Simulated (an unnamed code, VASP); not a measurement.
**PbF2 in VASP and in the unnamed code**

File INCAR:

```
ALGO     = Normal         # electronic algorithm
EDIFF    = 1E-7           # SCF threshold, eV
ENCUT    = 520            # plane-wave cutoff, eV
GGA      = PE             # functional
ISIF     = 2              # what is computed and relaxed
ISMEAR   = 0              # smearing method
IVDW     = 12             # dispersion correction
LASPH    = T              # aspherical terms in the spheres
LCHARG   = T              # write CHGCAR
LELF     = T              # ELF
LREAL    = F              # projectors in reciprocal space
LVHAR    = T            
LWAVE    = F              # write WAVECAR
NBANDS   = 21             # bands
NELM     = 80             # most SCF steps
PREC     = Accurate       # precision mode
SIGMA    = 0.05           # smearing width, eV
```

The input KPOINTS:

```
k-points
0
Gamma
  8 8 8
```

Contents of POSCAR:

```
PbF2
1.0
    0.0000000000      2.9698500000      2.9698500000
    2.9698500000      0.0000000000      2.9698500000
    2.9698500000      2.9698500000      0.0000000000
Pb F
1 2
Direct
    0.0000000000      0.0000000000     -0.0336717343
    0.2500000000      0.2500000000      0.2500000000
    0.7500000000      0.7500000000      0.7500000000
```

Input for the unnamed code:

```yaml
crystal:
  lattice:
    - [0.0, 2.96985, 2.96985]
    - [2.96985, 0.0, 2.96985]
    - [2.96985, 2.96985, 0.0]
  atoms:
    - { symbol: Pb, position: [0.0, 0.0, -0.0336717343] }
    - { symbol: F, position: [0.25, 0.25, 0.25] }
    - { symbol: F, position: [0.75, 0.75, 0.75] }
basis:
  ecutwfc: 420
kpoints:
  mp_grid: { grid: [8, 8, 8] }
hamiltonian:
  xc: pbe
  dispersion: d3bj
scf:
  occupations: { method: gaussian, width: 0.05 }
output:
  forces: true
  stress: true
  eigenvalues: true
```

Alike in both runs: task single point; functional PBE; dispersion D3(BJ); k mesh 8 × 8 × 8; occupations gaussian, width 0.05 eV; no spin polarisation.

|  | VASP | unnamed code |
| --- | --- | --- |
| version | VASP 6.6.1 | unnamed code |
| potentials or method | VASP PAW PBE potentials, release 64 (Pb_d, F) | scalar-relativistic, plane waves, PAW |
| plane-wave cutoff (eV) | 520 | 420 |
| valence electrons in the cell | 28 | 28 |

```tsv
	VASP	unnamed code	unnamed code less VASP
gap on the k mesh at the Fermi level (eV)	4.42	4.42	+0.003
least direct gap on the mesh (eV)	4.58	4.59	+0.003
pressure (GPa)	1.1	1.3	+0.20
traceless stress, the component that is largest in VASP (GPa)	0.29	0.27	-0.013
rms of the force components (eV/Å)	0.102	0.098	-0.0035
```

Atom by atom the forces differ by 0.004 eV/Å (rms over components).

Spin-orbit coupling is off throughout.

Cost of the runs:

|  | VASP | unnamed code |
| --- | --- | --- |
| wall time | not given | 8.4 s |
| run on | 1 core | 1 thread |
| processor | Intel Xeon Platinum 8375C (Ice Lake) | not recorded |
| launch command | `mpirun -np 1 vasp_std > vasp.out` | `dft run input.yaml --threads 1 --pin off --max-ram 1228MiB --backend cpu --events-out ev --progress --plain --runs-dir out` |

Each run was timed once on a host shared with other jobs, which can slow it. A time includes anything else that the run computed. The unnamed code was a development build. These times show the scale of the cost.
